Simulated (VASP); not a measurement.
# Pd (Fm-3m) in VASP: further runs, part 2 of 2

VASP 6.6.1. Earlier steps stand in the parts before.

**3. Single point, LDA**

This run uses another cell than the first one, of 14.15 Å³/atom.

INCAR

```
PREC = Accurate
ENCUT = 500
EDIFF = 1E-6
ISMEAR = 0
SIGMA = 0.1
LREAL = False
LASPH = True
NELM = 120
ALGO = Normal
ISIF = 2
LWAVE = False
LCHARG = False
GGA = CA
NBANDS = 11
GGA_COMPAT = False
```

KPOINTS

```
Automatic mesh
0
Gamma
  18 18 18
```

POSCAR

```
Pd
1.0
    0.0000000000      1.9195210034      1.9195210034
    1.9195210034      0.0000000000      1.9195210034
    1.9195210034      1.9195210034      0.0000000000
Pd
1
Direct
    0.0000000000      0.0000000000      0.0000000000
```

Potentials or basis: VASP PAW LDA potentials, release 64 (Pd).

On the command line:

```bash
$ cat potpaw_LDA.64/Pd/POTCAR > POTCAR
$ mpirun -np 1 vasp_std > vasp.out
```

OUTCAR:

```text
PREC = Accurate
   ENCUT = 500
   EDIFF = 1E-6
   ISMEAR = 0
   LREAL = False
   LASPH = True
   NELM = 120
   ISIF = 2
   GGA = CA

 ion  position               nearest neighbor table
   1  0.000  0.000  0.000-

  LATTYP: Found a face centered cubic cell.
 ALAT       =     3.8390420068

  Lattice vectors:

 A1 = (   0.0000000000,   1.9195210034,   1.9195210034)
 A2 = (   1.9195210034,   0.0000000000,   1.9195210034)
 A3 = (   1.9195210034,   1.9195210034,   0.0000000000)

Analysis of symmetry for initial positions (statically):
=====================================================================
 Subroutine PRICEL returns:
 Original cell was already a primitive cell.

 Routine SETGRP: Setting up the symmetry group for a
 face centered cubic supercell.

 Subroutine GETGRP returns: Found 48 space group operations
 (whereof 48 operations were pure point group operations)
 out of a pool of 48 trial point group operations.

The static configuration has the point symmetry O_h .

Analysis of symmetry for dynamics (positions and initial velocities):
=====================================================================
 Subroutine PRICEL returns:
 Original cell was already a primitive cell.

 Routine SETGRP: Setting up the symmetry group for a
 face centered cubic supercell.

 Subroutine GETGRP returns: Found 48 space group operations
 (whereof 48 operations were pure point group operations)
 out of a pool of 48 trial point group operations.

The dynamic configuration has the point symmetry O_h .

 Subroutine INISYM returns: Found 48 space group operations
 (whereof 48 operations are pure point group operations),
 and found     1 'primitive' translations

----------------------------------------------------------------------------------------

                                     Primitive cell

  volume of cell :      14.1452

  direct lattice vectors                    reciprocal lattice vectors
     0.000000000  1.919521003  1.919521003    -0.260481651  0.260481651  0.260481651
     1.919521003  0.000000000  1.919521003     0.260481651 -0.260481651  0.260481651
     1.919521003  1.919521003  0.000000000     0.260481651  0.260481651 -0.260481651

  length of vectors
     2.714612636  2.714612636  2.714612636     0.451167454  0.451167454  0.451167454

  position of ions in fractional coordinates (direct lattice)
     0.000000000  0.000000000  0.000000000

  ion indices of the primitive-cell ions
   primitive index   ion index
                 1           1

----------------------------------------------------------------------------------------

 KPOINTS: Automatic mesh

Automatic generation of k-mesh.
 Grid dimensions read from file:
 generate k-points for:   18   18   18

 Generating k-lattice:

  Cartesian coordinates                     Fractional coordinates (reciprocal lattice)
    -0.014471203  0.014471203  0.014471203     0.055555556  0.000000000  0.000000000
     0.014471203 -0.014471203  0.014471203     0.000000000  0.055555556  0.000000000
     0.014471203  0.014471203 -0.014471203     0.000000000  0.000000000  0.055555556

  Length of vectors
     0.025064859  0.025064859  0.025064859

  Shift w.r.t. Gamma in fractional coordinates (k-lattice)
     0.000000000  0.000000000  0.000000000

 Subroutine IBZKPT returns following result:
 ===========================================

 Found    195 irreducible k-points:

 Following reciprocal coordinates:
            Coordinates               Weight
  0.000000  0.000000  0.000000      1.000000
  0.055556  0.000000  0.000000      8.000000
  0.111111  0.000000  0.000000      8.000000
  0.166667  0.000000  0.000000      8.000000
  0.222222  0.000000  0.000000      8.000000
  0.277778  0.000000  0.000000      8.000000
[... 16 lines left out ...]
 -0.277778  0.055556  0.000000     24.000000
 -0.222222  0.055556  0.000000     24.000000
 [... further k-points ...]
   k-points           NKPTS =    195   k-points in BZ     NKDIM =    195   number of bands    NBANDS=     11
   number of dos      NEDOS =    301   number of ions     NIONS =      1
   total plane-waves  NPLWV =   8000
   dimension x,y,z NGX =    20 NGY =   20 NGZ =   20
   dimension x,y,z NGXF=    40 NGYF=   40 NGZF=   40
   ions per type =               1
   NGX,Y,Z   is equivalent  to a cutoff of  12.25, 12.25, 12.25 a.u.
   NGXF,Y,Z  is equivalent  to a cutoff of  24.50, 24.50, 24.50 a.u.
 SYSTEM =  unknown system
   PREC   = accura    normal or accurate (medium, high low for compatibility)
   ISTART =      0    job   : 0-new  1-cont  2-samecut
   ICHARG =      2    charge: 1-file 2-atom 10-const
   ISPIN  =      1    spin polarized calculation?
   LNONCOLLINEAR =      F non collinear calculations
   LSORBIT =      F    spin-orbit coupling
   LASPH  =      T    aspherical Exc in radial PAW
   ENCUT  =  500.0 eV  36.75 Ry    6.06 a.u.   4.95  4.95  4.95*2*pi/ulx,y,z
   NELM   =    120;   NELMIN=  2; NELMDL= -5     # of ELM steps
   EDIFF  = 0.1E-05   stopping-criterion for ELM
   LREAL  =      F    real-space projection
   EDIFFG = 0.1E-04   stopping-criterion for IOM
   NSW    =      0    number of steps for IOM
   IBRION =     -1    ionic relax: 0-MD 1-quasi-New 2-CG
   NFREE  =      0    steps in history (QN), initial steepest desc. (CG)
   ISIF   =      2    stress and relaxation
   ISYM   =      2    0-nonsym 1-usesym 2-fastsym
   POTIM  = 0.5000    time-step for ionic-motion
   TEBEG  =    0.0;   TEEND  =   0.0 temperature during run
   PSTRESS=    0.0 pullay stress
   NELECT =      10.0000    total number of electrons
   NUPDOWN=      -1.0000    fix difference up-down
   EMIN   =  10.00;   EMAX   =-10.00  energy-range for DOS
   EFERMI =   0.00;   METHOD = LEGACY
   ISMEAR =     0;   SIGMA  =   0.10  broadening in eV -4-tet -1-fermi 0-gaus
   EFERMI_NEDOS =   21; number of points for ismear=-14 and -15
   IALGO  =     38    algorithm
   IMIX   =      4    mixing-type and parameters
     AMIX     =   0.40;   BMIX     =  1.00
     AMIX_MAG =   1.60;   BMIX_MAG =  1.00
  volume/ion in A,a.u.               =      14.15        95.46
  Fermi-wavevector in a.u.,A,eV,Ry     =   1.458384  2.755947 28.938022  2.126885
  Thomas-Fermi vector in A             =   2.575075
   LORBIT       =      0    0 simple, 1 ext, 2 COOP (PROOUT), +10 PAW based schemes
   GGA     = CA    functional components
   LHFCALC =     F    Hartree Fock is set to
   AEXX    =    0.0000 exact exchange contribution
   IVDW    =     0    specifies the selected vdW correction
   LEPSILON=     F    determine dielectric tensor
   LRPA    =     F    only Hartree local field effects (RPA)
 non-spin polarized calculation
 Gauss-broadening in eV      SIGMA  =   0.10
  energy-cutoff  :      500.00
  volume of cell :       14.15
 maximum number of plane-waves:       370
   NGX =  9   NGY =  9   NGZ =  9

 number of electron      10.0000005 magnetization

 Free energy of the ion-electron system (eV)
  ---------------------------------------------------
  ext. energy  EPLUGINS =         0.00000000
  ---------------------------------------------------
  free energy    TOTEN  =        -6.50353984 eV

  energy without entropy =       -6.49250313  energy(sigma->0) =       -6.49802149

 E-fermi :  10.3329     XC(G=0): -13.7744

 val. band max:       10.3310426378   @ k =  -0.4444   0.3889   0.1111
 cond. band min:      10.3366210887   @ k =   0.5000   0.1111   0.0000
 fundamental gap:      0.0055784510
 Fermi energy:        10.3328920933

 k-point     1 :       0.0000    0.0000    0.0000
  band No.  band energies     occupation
      1       2.7594      2.00000
      2       7.2582      2.00000
      3       7.2582      2.00000
      4       7.2582      2.00000
      5       9.0211      2.00000
      6       9.0211      2.00000
      7      27.4646      0.00000
      8      32.4269      0.00000
      9      32.4269      0.00000
     10      32.4269      0.00000
     11      35.9477      0.00000
[... 309 lines left out ...]
 k-point    24 :      -0.2222    0.0556    0.0000
  band No.  band energies     occupation
      1       4.5228      2.00000
      2       7.0124      2.00000
      3       7.6104      2.00000
      4       7.6476      2.00000
      5       8.8802      2.00000
      6       9.4491      2.00000
      7      25.5443      0.00000
      8      28.6708      0.00000
      9      32.9194      0.00000
     10      35.1846      0.00000
     11      35.6865      0.00000

 [... further k-points ...]

------------------------ aborting loop because EDIFF is reached ----------------------------------------

  FORCE on cell =-STRESS in cart. coord.  units (eV):
  Direction    XX          YY          ZZ          XY          YZ          ZX
  --------------------------------------------------------------------------------------
  -------------------------------------------------------------------------------------
  Total        0.0281016      0.0281016      0.0281016      0.0000000      0.0000000     -0.0000000
  in kB        3.1829731      3.1829731      3.1829731      0.0000000      0.0000000     -0.0000000
  external PRESSURE =       3.1829731 kB  Pullay stress =       0.0000000 kB

 VOLUME and BASIS-vectors are now :
 -----------------------------------------------------------------------------
  energy-cutoff  :      500.00
  volume of cell :       14.15
      direct lattice vectors                 reciprocal lattice vectors
     0.000000000  1.919521003  1.919521003    -0.260481651  0.260481651  0.260481651
     1.919521003  0.000000000  1.919521003     0.260481651 -0.260481651  0.260481651
     1.919521003  1.919521003  0.000000000     0.260481651  0.260481651 -0.260481651

 POSITION                                       TOTAL-FORCE (eV/Angst)
 -----------------------------------------------------------------------------------
      0.00000      0.00000      0.00000         0.000000      0.000000      0.000000
 -----------------------------------------------------------------------------------
    total drift:                                0.000000     -0.000000      0.000000

  FREE ENERGIE OF THE ION-ELECTRON SYSTEM (eV)
  ---------------------------------------------------
  free  energy   TOTEN  =        -6.5035398412 eV

  energy  without entropy=       -6.4925031343  energy(sigma->0) =       -6.49802149
```

stdout:

```text
POSCAR found type information on POSCAR Pd
 POSCAR found :  1 types and       1 ions
 scaLAPACK will be used
 LDA part: xc-table for (Slater(with rela. corr.)+CA(PZ))
 , standard interpolation
 POSCAR, INCAR and KPOINTS ok, starting setup
 FFT: planning ... GRIDC
 FFT: planning ... GRID_SOFT
 FFT: planning ... GRID
 WAVECAR not read
 entering main loop
```

It took 33 s on 1 thread of Intel Xeon 8259CL, shared host; peak memory 0.14 GiB.

What came out:

* Free energy: -6.5035 eV
* Pressure: 0.3 GPa
* Band gap on the k mesh: zero (bands 5 and 6 overlap by 1.71 eV)

**4. Relaxation of cell and atoms, LDA**

INCAR

```
PREC = Accurate ; ENCUT = 500
EDIFF = 1E-7 ; ISMEAR = 0
SIGMA = 0.1 ; LREAL = F
LASPH = T ; NELM = 120
ALGO = Normal ; ISIF = 3
LWAVE = F ; LCHARG = F
IBRION = 2 ; NSW = 100
EDIFFG = -0.002 ; GGA_COMPAT = F
NELMIN = 4
```

KPOINTS is that of step 3.

POSCAR

```
Pd
1.0
    0.0000000000      1.9227552154      1.9227552154
    1.9227552154      0.0000000000      1.9227552154
    1.9227552154      1.9227552154      0.0000000000
Pd
1
Direct
    0.0000000000      0.0000000000      0.0000000000
```

On the command line:

```bash
$ cat potpaw_LDA.64/Pd/POTCAR > POTCAR
$ mpirun -np 1 vasp_std > vasp.out
```

Run time: 58 s. Hardware: 1 thread of Intel Xeon 8259CL, shared host; peak memory 0.15 GiB.

Results (log left out):

```yaml
Free_energy: -6.5036 eV
Relaxed_volume: 14.16 Å³/atom
Relaxed_cell: a = 2.716 Å, b = 2.716 Å, c = 2.716 Å, α = 60.00°, β = 60.00°, γ = 60.00°
Space_group_after_relaxing_to_0.1_Å: Fm-3m (No. 225)
Energy_gained_by_relaxing: 0.1 meV/atom
Ionic_steps: 3
Pressure_after_relaxing: 0.0 GPa
Band_gap_on_the_k_mesh: zero (bands 5 and 6 overlap by 1.70 eV)
```

Step by step:
```csv
step,energy change (eV),largest force (eV/Å),pressure (GPa),volume (Å³)
1,0.0000,0.0000,-0.83,14.22
2,0.0004,0.0000,1.61,14.07
3,-0.0001,0.0000,0.00,14.16
```

Final structure:
```
CELL_PARAMETERS angstrom
0.00000 1.92039 1.92039
1.92039 0.00000 1.92039
1.92039 1.92039 0.00000
ATOMIC_POSITIONS crystal
Pd 0.00000 0.00000 0.00000
```

Levels at points of the mesh, in eV from the Fermi level:
```csv
k point,band 2,band 3,band 4,band 5,band 6,band 7,band 8,band 9
"(0.00, 0.00, 0.00)",-3.07,-3.07,-3.07,-1.31,-1.31,17.13,22.09,22.09
"(0.50, 0.00, 0.00)",-3.11,-3.11,-0.02,-0.02,0.85,7.58,16.52,21.31
"(0.50, 0.50, 0.00)",-5.50,-0.04,0.32,0.32,3.24,11.14,13.28,13.28
```

**5. The runs side by side**

| task | cell | k mesh | gap on the mesh (eV) | pressure (GPa) |
| --- | --- | --- | --- | --- |
| single point | a = 2.719 Å, angles 60.0°, 1 atom | 8 × 8 × 8 | none | 0.2 |
| single point | a = 2.715 Å, angles 60.0°, 1 atom | 18 × 18 × 18 | none | 0.3 |
| relaxation of cell and atoms | relaxed from a = 2.719 Å, angles 60.0°, 1 atom | 18 × 18 × 18 | none | 0.0 |

Alike in all rows: level LDA; potentials or basis VASP PAW LDA potentials, release 64 (Pd); no spin polarisation; cutoff (eV) 500; smearing gaussian 0.1 eV.

Absolute energies hang on the potentials; compare differences alone.

The gap in the log of VASP goes by the Fermi energy; the results here count the filled bands.